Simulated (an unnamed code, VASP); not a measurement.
# One calculation of Al3Sn2H3, two programs

File INCAR:

```
SYSTEM = Al3Sn2H3
  PREC = Accurate
  ENCUT = 600
  EDIFF = 1E-7
  ISMEAR = 0
  SIGMA = 0.1
  LREAL = .False.
  LASPH = .True.
  NELM = 100
  ALGO = Normal
  ISIF = 3
  LWAVE = .False.
  LCHARG = .False.
  GGA = PE
  IBRION = 2
  NSW = 100
  EDIFFG = -0.01
```

Contents of KPOINTS:

```
regular mesh
0
Gamma
  8 8 8
  0 0 0
```

Contents of POSCAR:

```
Al3Sn2H3
1.0
    5.2346479483      0.0000000000      0.0000000000
    0.0000000000      5.2346479483      0.0000000000
    0.0000000000      0.0000000000      5.2346479483
Al Sn H
3 2 3
Direct
    0.5000000000      0.0000000000      0.0000000000
    0.0000000000      0.5000000000      0.0000000000
    0.0000000000      0.0000000000      0.5000000000
    0.5000000000      0.5000000000      0.5000000000
    0.0000000000      0.0000000000      0.0000000000
    0.0000000000      0.5000000000      0.5000000000
    0.5000000000      0.0000000000      0.5000000000
    0.5000000000      0.5000000000      0.0000000000
```

Input for the unnamed code:

```yaml
crystal:
  lattice:
    - [5.2346479483, 0.0, 0.0]
    - [0.0, 5.2346479483, 0.0]
    - [0.0, 0.0, 5.2346479483]
  atoms:
    - { symbol: Al, position: [0.5, 0.0, 0.0] }
    - { symbol: Al, position: [0.0, 0.5, 0.0] }
    - { symbol: Al, position: [0.0, 0.0, 0.5] }
    - { symbol: Sn, position: [0.5, 0.5, 0.5] }
    - { symbol: Sn, position: [0.0, 0.0, 0.0] }
    - { symbol: H, position: [0.0, 0.5, 0.5] }
    - { symbol: H, position: [0.5, 0.0, 0.5] }
    - { symbol: H, position: [0.5, 0.5, 0.0] }
basis:
  ecutwfc: 420
kpoints:
  mp_grid: { grid: [8, 8, 8] }
hamiltonian:
  xc: pbe
scf:
  occupations: { method: gaussian, width: 0.1 }
output:
  forces: true
  stress: true
  eigenvalues: true
  write_density: true
  write_potential: true
  elf: true
  volumetric_format: npy
relax:
  adjacent_minimum: "off"
  f_tol: 0.01
  max_steps: 80
  cell: { stress_tol: 0.05 }
```

Alike in both runs: task relaxation of cell and atoms; functional PBE; k mesh 8 × 8 × 8; occupations gaussian, width 0.1 eV; no spin polarisation.

|  | VASP | unnamed code |
| --- | --- | --- |
| version | VASP 6.6.1 | unnamed code |
| potentials or method | VASP PAW PBE potentials, release 64 (Al, Sn_d, H) | scalar-relativistic, plane waves, PAW |
| plane-wave cutoff (eV) | 600 | 420 |
| valence electrons in the cell | 40 | 40 |

```csv
,VASP,unnamed code,unnamed code less VASP
"gap on the k mesh at the Fermi level, each at its own relaxed structure (eV)",none,none,-
relaxed volume (Å³/atom),17.84,17.82,-0.021
relaxed length of the cell vector where the two differ most in proportion (Å),5.226,5.224,-0.0020
```

A gap of «none» marks a metal or a gap that the smearing closes.

How long it took:

|  | unnamed code | VASP |
| --- | --- | --- |
| wall time | 34 s | not given |
| run on | 1 thread | 1 core |
| processor | Arm Neoverse V1 | Intel Xeon Platinum 8488C (Sapphire Rapids) |
| launch command | `dft run input.yaml --threads 1 --pin off --max-ram 2048MiB --backend cpu --events-out ev --progress --plain --runs-dir out` | `mpirun -np 1 vasp_std > vasp.out` |

Each run was timed once on a host shared with other jobs, which can slow it. The unnamed code's time covers its whole relaxation, of 4 steps. The unnamed code was a development build.
